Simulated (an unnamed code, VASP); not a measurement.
**Two plane-wave programs on BN**

File INCAR:

```
SYSTEM = BN
PREC = Accurate
ENCUT = 600
EDIFF = 1E-6
ISMEAR = 0
SIGMA = 0.05
LREAL = .False.
LASPH = .True.
NELM = 120
ALGO = Normal
ISIF = 2
LWAVE = .False.
LCHARG = .False.
GGA = CA
NBANDS = 11
GGA_COMPAT = .False.
```

The input KPOINTS:

```
regular mesh
0
Gamma
  12 12 12
  0 0 0
```

The input POSCAR:

```
BN
1.0
    0.0000000000      1.7384554832      1.7384554832
    1.7384554832      0.0000000000      1.7384554832
    1.6927920525      1.6927920525      0.0456634307
B N
1 1
Direct
    0.0000000000      0.0000000000      0.0000000000
    0.7500000000      0.7500000000      0.7500000000
```

Input for the unnamed code:

```yaml
crystal:
  lattice:
    - [0.0, 1.7384554832, 1.7384554832]
    - [1.7384554832, 0.0, 1.7384554832]
    - [1.6927920525, 1.6927920525, 0.0456634307]
  atoms:
    - { symbol: B, position: [0.0, 0.0, 0.0] }
    - { symbol: "N", position: [0.75, 0.75, 0.75] }
basis:
  ecutwfc: 520.0
kpoints:
  mp_grid: { grid: [12, 12, 12] }
hamiltonian:
  xc: lda
  pseudopotentials: { kind: paw, paw: { folder: soft_1 } }
scf:
  occupations: { method: gaussian, width: 0.05 }
output:
  forces: true
  stress: true
  eigenvalues: true
```

Alike in both runs: task single point; functional LDA; k mesh 12 × 12 × 12; occupations gaussian, width 0.05 eV; no spin polarisation.

|  | VASP | unnamed code |
| --- | --- | --- |
| version | VASP 6.6.1 | unnamed code |
| potentials or method | VASP PAW LDA potentials, release 64 (B, N) | scalar-relativistic, plane waves, PAW |
| plane-wave cutoff (eV) | 600 | 520 |
| valence electrons in the cell | 8 | 8 |

VASP gave:

```
gap on the k mesh at the Fermi level (eV) : 4.36
least direct gap on the mesh (eV)         : 8.91
rms of the force components (eV/Å)        : 0.339
```

What did the unnamed code give for the same quantities?

gap on the k mesh at the Fermi level (eV): 4.38; least direct gap on the mesh (eV): 8.92; rms of the force components (eV/Å): 0.333.

The unnamed code warns that its potentials were made for another functional, while VASP's fit it. LDA's correlation is that of Perdew and Zunger in VASP and of Perdew and Wang (1992) in the unnamed code. Atom by atom the forces differ by 0.006 eV/Å (rms over components).

Cost of the runs:

- unnamed code: 4.6 s of wall time on 1 thread of an Arm Neoverse N1, started by `dft run input.yaml --threads 1 --pin off --max-ram 2048MiB --backend cpu --events-out ev --progress --plain --runs-dir out`.

Each time is that of a single run on a host shared with other jobs, which can slow it. A time includes anything else that the run computed. The unnamed code was a development build.
